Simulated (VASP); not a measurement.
The system is CuO.

```
CELL_PARAMETERS angstrom
0.00000 2.11656 2.11656
2.11656 0.00000 2.11656
2.11656 2.11656 0.00000
ATOMIC_POSITIONS crystal
Cu 0.02950 0.02810 0.90803
O 0.47050 0.47190 0.59197
```

Base run:

| Item | Value |
| --- | --- |
| Program | VASP 6.6.1 |
| Functional | r2SCAN |
| Potentials or basis | VASP PAW PBE potentials, release 64 (Cu, O) |
| Cutoff | 520 eV |
| k mesh | 11 × 11 × 11 |
| Occupations | fermi-dirac, width 0.05 eV |
| Spin | no spin polarisation |

Its results: band gap on the k mesh zero (an odd number of electrons rules out a gap without spin polarisation); pressure 12.0 GPa; largest force 0.963 eV/Å.

Problem. The run is repeated on the same cell with these changes: functional from r2SCAN to PBE. What comes out?

Solution. Band gap on the k mesh zero (an odd number of electrons rules out a gap without spin polarisation); pressure 19.2 GPa; largest force 1.023 eV/Å.

Caveats: the cell stands under pressure; an odd number of electrons without spin polarisation forces a metal; a magnetic or distorted state may lie lower; semilocal functionals often make such compounds metallic where correlation or magnetic order opens a gap, which also shifts bond lengths; the PAW data sets were made with another functional, which shifts forces and pressure a little (at least some runs).

Wall times with 2 atoms in the input: PBE single point, 74 s; r2SCAN single point, 3.9 min. They ran on one MPI rank of Intel Xeon 6975P-C (Granite Rapids). Launch command: `mpirun -np 1 vasp_std > vasp.out`. The times give a sense of scale, and aren't a controlled comparison. The hosts were shared with other jobs, which can slow a run.
